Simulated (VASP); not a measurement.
# In (C2/m) in VASP: single point with PBE

Aim: the single point of In with PBE.

All numbers are computed with VASP 6.6.1; they aren't measurements. Logs are shortened: lines on timing, memory, paths and dates and some standing lists are left out, and cuts for length are marked.

## Step 1: The cell of the first run

It takes space group C2/m (No. 12, monoclinic). Conventional cell: a = 4.608 Å, b = 4.731 Å, c = 3.371 Å, α = 90.00°, β = 131.51°, γ = 90.00°. In (site symmetry 2/m) has 12 In at 3.30 to 3.47 Å within 4.3 Å.

## Step 2: Single point, PBE

The input, INCAR:

```
SYSTEM = In
ALGO = Normal
EDIFF = 1E-6
ENCUT = 520
GGA = PE
ISIF = 2
ISMEAR = -1
LASPH = .True.
LCHARG = .False.
LREAL = .False.
LWAVE = .False.
NBANDS = 12
NELM = 60
PREC = Accurate
SIGMA = 0.1
```

The input, KPOINTS:

```
k-points
0
Gamma
  18 18 22
  0 0 0
```

The input, POSCAR:

```
In
1.0
   -1.6482196953      1.6973407397      2.5249786579
    1.6973407397     -1.6482196953      2.5249786579
    1.6043570344      1.6043570344     -2.4927011853
In
1
Direct
    0.0000000000      0.0000000000      0.0000000000
```

Potentials or basis: VASP PAW PBE potentials, release 64 (In_d).

Launch:

```
> cat potpaw_PBE.64/In_d/POTCAR > POTCAR
> mpirun -np 1 vasp_std > vasp.out
```

OUTCAR:

```text
SYSTEM = In
   EDIFF = 1E-6
   ENCUT = 520
   GGA = PE
   ISIF = 2
   ISMEAR = -1
   LASPH = .True.
   LREAL = .False.
   NELM = 60
   PREC = Accurate

 ion  position               nearest neighbor table
   1  0.000  0.000  0.000-

  Warning from LATTYP: Got some problem with cell dimensions!
  Tried to take original basis but could not verify dimensions!
  LATTYP: Found a base centered monoclinic cell.
 ALAT       =     4.6077268355
 B/A-ratio  =     1.0268267000
 C/A-ratio  =     0.7315276928
 COS(beta)  =    -0.6627024274

  Lattice vectors:

 A1 = (   0.0438626609,  -3.3016977741,  -0.0322774726)
 A2 = (  -3.3016977741,   0.0438626609,  -0.0322774726)
 A3 = (   1.6043570344,   1.6043570344,  -2.4927011853)

Analysis of symmetry for initial positions (statically):
=====================================================================
 Subroutine PRICEL returns:
 Original cell was already a primitive cell.

 Routine SETGRP: Setting up the symmetry group for a
 base centered monoclinic supercell.

 Subroutine GETGRP returns: Found  4 space group operations
 (whereof  4 operations were pure point group operations)
 out of a pool of  4 trial point group operations.

The static configuration has the point symmetry C_2h.

Analysis of symmetry for dynamics (positions and initial velocities):
=====================================================================
 Subroutine PRICEL returns:
 Original cell was already a primitive cell.

 Routine SETGRP: Setting up the symmetry group for a
 base centered monoclinic supercell.

 Subroutine GETGRP returns: Found  4 space group operations
 (whereof  4 operations were pure point group operations)
 out of a pool of  4 trial point group operations.

The dynamic configuration has the point symmetry C_2h.

 Subroutine INISYM returns: Found  4 space group operations
 (whereof  4 operations are pure point group operations),
 and found     1 'primitive' translations

----------------------------------------------------------------------------------------

                                     Primitive cell

  volume of cell :      27.5152

  direct lattice vectors                    reciprocal lattice vectors
    -1.648219695  1.697340740  2.524978658     0.002091644  0.300995227  0.195073343
     1.697340740 -1.648219695  2.524978658     0.300995227  0.002091644  0.195073343
     1.604357034  1.604357034 -2.492701185     0.307011480  0.307011480 -0.005972615

  length of vectors
     3.460218342  3.460218342  3.370679781     0.358686647  0.358686647  0.434220877

  position of ions in fractional coordinates (direct lattice)
     0.000000000  0.000000000  0.000000000

  ion indices of the primitive-cell ions
   primitive index   ion index
                 1           1

----------------------------------------------------------------------------------------

 KPOINTS: k-points

Automatic generation of k-mesh.
 Grid dimensions read from file:
 generate k-points for:   18   18   22

 Generating k-lattice:

  Cartesian coordinates                     Fractional coordinates (reciprocal lattice)
     0.000116202  0.016721957  0.010837408     0.055555556 -0.000000000  0.000000000
     0.016721957  0.000116202  0.010837408    -0.000000000  0.055555556  0.000000000
     0.013955067  0.013955067 -0.000271482    -0.000000000 -0.000000000  0.045454545

  Length of vectors
     0.019927036  0.019927036  0.019737313

  Shift w.r.t. Gamma in fractional coordinates (k-lattice)
     0.000000000  0.000000000  0.000000000

 Subroutine IBZKPT returns following result:
 ===========================================

 Found   1892 irreducible k-points:

 Following reciprocal coordinates:
            Coordinates               Weight
  0.000000  0.000000  0.000000      1.000000
  0.055556  0.000000 -0.000000      4.000000
  0.111111  0.000000 -0.000000      4.000000
  0.166667  0.000000  0.000000      4.000000
  0.222222 -0.000000  0.000000      4.000000
  0.277778 -0.000000  0.000000      4.000000
[... 16 lines left out ...]
 -0.277778  0.055556 -0.000000      4.000000
 -0.222222  0.055556 -0.000000      4.000000
 [... further k-points ...]
   k-points           NKPTS =   1892   k-points in BZ     NKDIM =   1892   number of bands    NBANDS=     12
   number of dos      NEDOS =    301   number of ions     NIONS =      1
   total plane-waves  NPLWV =  21952
   dimension x,y,z NGX =    28 NGY =   28 NGZ =   28
   dimension x,y,z NGXF=    56 NGYF=   56 NGZF=   56
   ions per type =               1
   NGX,Y,Z   is equivalent  to a cutoff of  13.45, 13.45, 13.81 a.u.
   NGXF,Y,Z  is equivalent  to a cutoff of  26.91, 26.91, 27.62 a.u.
 SYSTEM =  In
   PREC   = accura    normal or accurate (medium, high low for compatibility)
   ISTART =      0    job   : 0-new  1-cont  2-samecut
   ICHARG =      2    charge: 1-file 2-atom 10-const
   ISPIN  =      1    spin polarized calculation?
   LNONCOLLINEAR =      F non collinear calculations
   LSORBIT =      F    spin-orbit coupling
   LASPH  =      T    aspherical Exc in radial PAW
   ENCUT  =  520.0 eV  38.22 Ry    6.18 a.u.   6.43  6.43  6.27*2*pi/ulx,y,z
   NELM   =     60;   NELMIN=  2; NELMDL= -5     # of ELM steps
   EDIFF  = 0.1E-05   stopping-criterion for ELM
   LREAL  =      F    real-space projection
   EDIFFG = 0.1E-04   stopping-criterion for IOM
   NSW    =      0    number of steps for IOM
   IBRION =     -1    ionic relax: 0-MD 1-quasi-New 2-CG
   NFREE  =      0    steps in history (QN), initial steepest desc. (CG)
   ISIF   =      2    stress and relaxation
   ISYM   =      2    0-nonsym 1-usesym 2-fastsym
   POTIM  = 0.5000    time-step for ionic-motion
   TEBEG  =    0.0;   TEEND  =   0.0 temperature during run
   PSTRESS=    0.0 pullay stress
   NELECT =      13.0000    total number of electrons
   NUPDOWN=      -1.0000    fix difference up-down
   EMIN   =  10.00;   EMAX   =-10.00  energy-range for DOS
   EFERMI =   0.00;   METHOD = LEGACY
   ISMEAR =    -1;   SIGMA  =   0.10  broadening in eV -4-tet -1-fermi 0-gaus
   EFERMI_NEDOS =   21; number of points for ismear=-14 and -15
   IALGO  =     38    algorithm
   IMIX   =      4    mixing-type and parameters
     AMIX     =   0.40;   BMIX     =  1.00
     AMIX_MAG =   1.60;   BMIX_MAG =  1.00
  volume/ion in A,a.u.               =      27.52       185.68
  Fermi-wavevector in a.u.,A,eV,Ry     =   1.275064  2.409521 22.120189  1.625788
  Thomas-Fermi vector in A             =   2.407797
   LORBIT       =      0    0 simple, 1 ext, 2 COOP (PROOUT), +10 PAW based schemes
   GGA     = PE    functional components
   LHFCALC =     F    Hartree Fock is set to
   AEXX    =    0.0000 exact exchange contribution
   IVDW    =     0    specifies the selected vdW correction
   LEPSILON=     F    determine dielectric tensor
   LRPA    =     F    only Hartree local field effects (RPA)
 non-spin polarized calculation
  energy-cutoff  :      520.00
  volume of cell :       27.52
 maximum number of plane-waves:       756
 NGX is ok and might be reduce to    28

 number of electron      12.9999999 magnetization

 Free energy of the ion-electron system (eV)
  ---------------------------------------------------
  ext. energy  EPLUGINS =         0.00000000
  ---------------------------------------------------
  free energy    TOTEN  =        -2.56700696 eV

  energy without entropy =       -2.55197467  energy(sigma->0) =       -2.55949081

 E-fermi :   6.9519     XC(G=0): -10.0153

 val. band max:        6.9497980078   @ k =  -0.2778   0.2222   0.3182
 cond. band min:       6.9523847956   @ k =   0.2222   0.0000   0.2273
 fundamental gap:      0.0025867878
 Fermi energy:         6.9519060992

 k-point     1 :       0.0000    0.0000    0.0000
  band No.  band energies     occupation
      1      -7.6924      2.00000
      2      -7.6097      2.00000
      3      -7.5758      2.00000
      4      -7.5274      2.00000
      5      -7.4288      2.00000
      6      -2.2410      2.00000
      7      16.7611      0.00000
      8      17.0150      0.00000
      9      17.4794      0.00000
     10      18.5314      0.00000
     11      20.2275      0.00000
     12      20.5663      0.00000

 k-point     2 :       0.0556    0.0000   -0.0000
  band No.  band energies     occupation
      1      -7.6880      2.00000
      2      -7.6089      2.00000
      3      -7.5734      2.00000
      4      -7.5258      2.00000
      5      -7.4305      2.00000
      6      -2.1772      2.00000
      7      15.9546      0.00000
      8      16.8343      0.00000
      9      17.3257      0.00000
     10      18.4043      0.00000
     11      20.5677      0.00000
     12      21.1082      0.00000

 k-point     3 :       0.1111    0.0000   -0.0000
  band No.  band energies     occupation
      1      -7.6770      2.00000
      2      -7.6087      2.00000
      3      -7.5665      2.00000
      4      -7.5187      2.00000
      5      -7.4343      2.00000
      6      -1.9849      2.00000
      7      14.2549      0.00000
      8      16.5894      0.00000
      9      16.9684      0.00000
     10      18.3132      0.00000
     11      20.6572      0.00000
     12      21.1580      0.00000

 k-point     4 :       0.1667    0.0000    0.0000
  band No.  band energies     occupation
      1      -7.6653      2.00000
      2      -7.6128      2.00000
      3      -7.5569      2.00000
      4      -7.5012      2.00000
      5      -7.4369      2.00000
      6      -1.6624      2.00000
      7      12.4356      0.00000
      8      16.2142      0.00000
      9      16.6092      0.00000
     10      18.2593      0.00000
     11      20.0527      0.00000
     12      21.8060      0.00000

 k-point     5 :       0.2222   -0.0000    0.0000
  band No.  band energies     occupation
      1      -7.6583      2.00000
      2      -7.6220      2.00000
      3      -7.5505      2.00000
      4      -7.4708      2.00000
      5      -7.4331      2.00000
      6      -1.2076      2.00000
      7      10.6526      0.00000
      8      15.7531      0.00000
      9      16.3399      0.00000
     10      18.2212      0.00000
     11      19.4882      0.00000
     12      21.5197      0.00000
[... 228 lines left out ...]
      1      -7.6696      2.00000
      2      -7.6406      2.00000
      3      -7.5624      2.00000
      4      -7.4039      2.00000
      5      -7.3555      2.00000
      6       0.7330      2.00000
      7       6.3655      1.99433
      8      14.3510      0.00000
      9      15.7243      0.00000
     10      17.6503      0.00000
     11      18.9843      0.00000
     12      20.0025      0.00000

 k-point    22 :      -0.3333    0.0556    0.0000
  band No.  band energies     occupation
      1      -7.6606      2.00000
      2      -7.6343      2.00000
      3      -7.5533      2.00000
      4      -7.4290      2.00000
      5      -7.3865      2.00000
      6      -0.0739      2.00000
      7       7.8789      0.00019
      8      14.6114      0.00000
      9      16.0046      0.00000
     10      17.8609      0.00000
     11      19.3276      0.00000
     12      19.9369      0.00000

 k-point    23 :      -0.2778    0.0556   -0.0000
  band No.  band energies     occupation
      1      -7.6517      2.00000
      2      -7.6287      2.00000
      3      -7.5462      2.00000
      4      -7.4571      2.00000
      5      -7.4175      2.00000
      6      -0.7540      2.00000
      7       9.5077      0.00000
      8      14.9639      0.00000
      9      16.2644      0.00000
     10      18.1318      0.00000
     11      19.7234      0.00000
     12      20.0455      0.00000

 k-point    24 :      -0.2222    0.0556   -0.0000
  band No.  band energies     occupation
      1      -7.6469      2.00000
      2      -7.6254      2.00000
      3      -7.5457      2.00000
      4      -7.4854      2.00000
      5      -7.4373      2.00000
      6      -1.3019      2.00000
      7      11.2335      0.00000
      8      15.3968      0.00000
      9      16.5040      0.00000
     10      18.2452      0.00000
     11      20.1356      0.00000
     12      20.4627      0.00000

 [... further k-points ...]

------------------------ aborting loop because EDIFF is reached ----------------------------------------

  FORCE on cell =-STRESS in cart. coord.  units (eV):
  Direction    XX          YY          ZZ          XY          YZ          ZX
  --------------------------------------------------------------------------------------
  -------------------------------------------------------------------------------------
  Total        0.0054471      0.0054471     -0.0219973      0.0089205     -0.0211126     -0.0211126
  in kB        0.3171779      0.3171779     -1.2808797      0.5194317     -1.2293652     -1.2293637
  external PRESSURE =      -0.2155079 kB  Pullay stress =       0.0000000 kB

 VOLUME and BASIS-vectors are now :
 -----------------------------------------------------------------------------
  energy-cutoff  :      520.00
  volume of cell :       27.52
      direct lattice vectors                 reciprocal lattice vectors
    -1.648219695  1.697340740  2.524978658     0.002091644  0.300995227  0.195073343
     1.697340740 -1.648219695  2.524978658     0.300995227  0.002091644  0.195073343
     1.604357034  1.604357034 -2.492701185     0.307011480  0.307011480 -0.005972615

 POSITION                                       TOTAL-FORCE (eV/Angst)
 -----------------------------------------------------------------------------------
      0.00000      0.00000      0.00000         0.000000      0.000000     -0.000000
 -----------------------------------------------------------------------------------
    total drift:                               -0.000000     -0.000000     -0.000000

  FREE ENERGIE OF THE ION-ELECTRON SYSTEM (eV)
  ---------------------------------------------------
  free  energy   TOTEN  =        -2.5670069639 eV

  energy  without entropy=       -2.5519746654  energy(sigma->0) =       -2.55949081
```

Run time: 7.9 min. Hardware: 1 thread of Intel Xeon 8481C, shared host; peak memory 0.67 GiB.

What came out:

```
Free energy            : -2.5670 eV
Pressure               : 0.0 GPa
Band gap on the k mesh : zero (an odd number of electrons rules out a gap without spin polarisation)
```

Levels at points of the mesh, in eV from the Fermi level:
```
           k point  band 3  band 4  band 5  band 6  band 7  band 8  band 9  band 10
(0.00, 0.00, 0.00)  -14.53  -14.48  -14.38   -9.19    9.81   10.06   10.53    11.58
(0.50, 0.00, 0.00)  -14.53  -14.32  -14.28   -4.40   -3.19    7.43    8.87    11.21
(0.50, 0.50, 0.00)  -14.31  -14.30  -14.21   -1.95   -1.92    3.39    4.27     6.76
(0.00, 0.00, 0.50)  -14.31  -14.28  -14.22   -1.63   -1.51    3.26    3.65     6.55
(0.50, 0.00, 0.50)  -14.52  -14.31  -14.27   -4.12   -3.10    6.94    8.71    10.72
(0.50, 0.50, 0.50)  -14.30  -14.28  -14.26   -3.02   -2.50    4.59    4.73     7.97
```

Caveat: spin-orbit coupling is left out, which moves the levels of the heavy elements.
